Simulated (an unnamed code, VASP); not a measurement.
# Pt in VASP and in the unnamed code

```
CELL_PARAMETERS angstrom
0.00000 2.05220 2.05220
2.05220 0.00000 2.05220
2.05220 2.05220 0.00000
ATOMIC_POSITIONS crystal
Pt 0.00000 0.00000 0.00000
```

Alike in both runs: task single point; functional BLYP; k mesh 22 × 22 × 22; occupations fermi-dirac, width 0.05 eV; collinear spin.

|  | VASP | unnamed code |
| --- | --- | --- |
| version | VASP 6.6.1 | unnamed code |
| potentials or method | VASP PAW PBE potentials, release 64 (Pt) | plane waves (420 eV) with PAW, scalar-relativistic |
| plane-wave cutoff (eV) | 520 | 420 |
| valence electrons in the cell | 10 | 18 |

The unnamed code gave:

```
pressure (GPa)           : -6.9
net moment per atom (μB) : 0.00
```

Estimate VASP's values.

pressure (GPa): -6.2; net moment per atom (μB): 0.00.

VASP's potentials were made for PBE, not for BLYP. VASP's potentials hold 10 valence electrons a cell and the unnamed code's 18, so a difference there can come from the potentials and not from the codes. The unnamed code's warnings: seeded moment not kept.

Spin-orbit coupling is off throughout.
